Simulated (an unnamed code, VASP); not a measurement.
# Two plane-wave programs on ZnO

The input INCAR:

```
PREC = Accurate
ENCUT = 1340
EDIFF = 1E-6
ISMEAR = 0
SIGMA = 0.05
LREAL = False
LASPH = True
NELM = 120
ALGO = Normal
ISIF = 2
LWAVE = False
LCHARG = False
NBANDS = 16
GGA_COMPAT = False
```

The input KPOINTS:

```
regular mesh
0
Gamma
  12 12 12
```

Contents of POSCAR:

```
ZnO
1.0
    0.0000000000      2.0609699000      2.1152059500
    2.0609699000      0.0000000000      2.1152059500
    2.0609699000      2.0609699000      0.0000000000
Zn O
1 1
Direct
    0.0000000000      0.0000000000      0.0000000000
    0.5000000000      0.5000000000      0.5000000000
```

Input for the unnamed code:

```yaml
crystal:
  lattice:
    - [0.0, 2.0609699, 2.11520595]
    - [2.0609699, 0.0, 2.11520595]
    - [2.0609699, 2.0609699, 0.0]
  atoms:
    - { symbol: Zn, position: [0.0, 0.0, 0.0] }
    - { symbol: O, position: [0.5, 0.5, 0.5] }
basis:
  ecutwfc: 420
kpoints:
  mp_grid: { grid: [12, 12, 12] }
hamiltonian:
  xc: lda
scf:
  occupations: { method: gaussian, width: 0.05 }
output:
  forces: true
  stress: true
  eigenvalues: true
```

Change from the starting cell: strain -0.050 along x and y, -0.025 along z, atoms carried along.

Alike in both runs: task single point; functional LDA; k mesh 12 × 12 × 12; occupations gaussian, width 0.05 eV; no spin polarisation.

|  | VASP | unnamed code |
| --- | --- | --- |
| version | VASP 6.6.1 | unnamed code |
| potentials or method | VASP PAW LDA potentials, release 64 (Zn, O_h) | scalar-relativistic, plane waves, PAW |
| plane-wave cutoff (eV) | 1340 | 420 |
| valence electrons in the cell | 18 | 18 |

```csv
,VASP,unnamed code,unnamed code less VASP
gap on the k mesh at the Fermi level (eV),1.23,1.23,+0.002
least direct gap on the mesh (eV),2.95,2.96,+0.009
pressure (GPa),10.9,9.2,-1.69
"traceless stress, the component that is largest in VASP (GPa)",-3.01,-2.77,+0.241
```

LDA's correlation is that of Perdew and Zunger in VASP and of Perdew and Wang (1992) in the unnamed code.
